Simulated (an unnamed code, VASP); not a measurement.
**BN: VASP beside the unnamed code**

INCAR

```
  PREC = Accurate
  ENCUT = 600
  EDIFF = 1E-7
  ISMEAR = 0
  SIGMA = 0.02
  LREAL = F
  LASPH = T
  NELM = 120
  ALGO = Normal
  ISIF = 3
  LWAVE = F
  LCHARG = F
  GGA = CA
  IBRION = 2
  NSW = 100
  EDIFFG = -0.002
  GGA_COMPAT = F
  NELMIN = 4
```

Contents of KPOINTS:

```
Automatic mesh
0
Gamma
  12 12 6
```

The input POSCAR:

```
BN
1.0
    2.5224740942      0.0000000000      0.0000000000
   -1.2612370471      2.1845266459      0.0000000000
    0.0000000000      0.0000000000      4.1751807400
B N
2 2
Direct
    0.6666666667      0.3333333333      0.9996955528
    0.3333333333      0.6666666667      0.4996955528
    0.6666666667      0.3333333333      0.6253044472
    0.3333333333      0.6666666667      0.1253044472
```

Input for the unnamed code:

```yaml
crystal:
  lattice:
    - [2.5224740942, 0.0, 0.0]
    - [-1.2612370471, 2.1845266459, 0.0]
    - [0.0, 0.0, 4.17518074]
  atoms:
    - { symbol: B, position: [0.6666666667, 0.3333333333, 0.9996955528] }
    - { symbol: B, position: [0.3333333333, 0.6666666667, 0.4996955528] }
    - { symbol: "N", position: [0.6666666667, 0.3333333333, 0.6253044472] }
    - { symbol: "N", position: [0.3333333333, 0.6666666667, 0.1253044472] }
basis:
  ecutwfc: 420
kpoints:
  mp_grid: { grid: [12, 12, 6] }
hamiltonian:
  xc: lda
  pseudopotentials: { kind: paw, paw: { folder: soft_1 } }
scf:
  occupations: { method: gaussian, width: 0.02 }
output:
  forces: true
  stress: true
  eigenvalues: true
relax:
  adjacent_minimum: "off"
  f_tol: 0.002
  max_steps: 80
  cell: { stress_tol: 0.02 }
```

Alike in both runs: task relaxation of cell and atoms; functional LDA; k mesh 12 × 12 × 6; occupations gaussian, width 0.02 eV; no spin polarisation.

|  | VASP | unnamed code |
| --- | --- | --- |
| version | VASP 6.6.1 | unnamed code |
| potentials or method | VASP PAW LDA potentials, release 64 (B, N) | scalar-relativistic, plane waves, PAW |
| plane-wave cutoff (eV) | 600 | 420 |
| valence electrons in the cell | 16 | 16 |

The unnamed code gave:

* gap on the k mesh at the Fermi level, each at its own relaxed structure (eV): 4.92
* relaxed volume (Å³/atom): 5.75
* relaxed length of the cell vector where the two differ most in proportion (Å): 2.523

Task: Estimate VASP's values.

Result: gap on the k mesh at the Fermi level, each at its own relaxed structure (eV): 4.91; relaxed volume (Å³/atom): 5.77; relaxed length of the cell vector where the two differ most in proportion (Å): 2.525.

The unnamed code warns that its potentials were made for another functional, while VASP's fit it. LDA's correlation is that of Perdew and Zunger in VASP and of Perdew and Wang (1992) in the unnamed code.

Run times:

- unnamed code: 1.4 s of wall time on 4 threads of an Intel Xeon 6975P-C (Granite Rapids), started by `dft run input.yaml --threads 4 --pin off --max-ram 10240MiB --backend cpu --events-out ev --progress --plain --runs-dir out`.

Each run was timed once on a host shared with other jobs, which can slow it. The unnamed code's time covers its whole relaxation, of 4 steps. The unnamed code was a development build. These times show the scale of the cost.
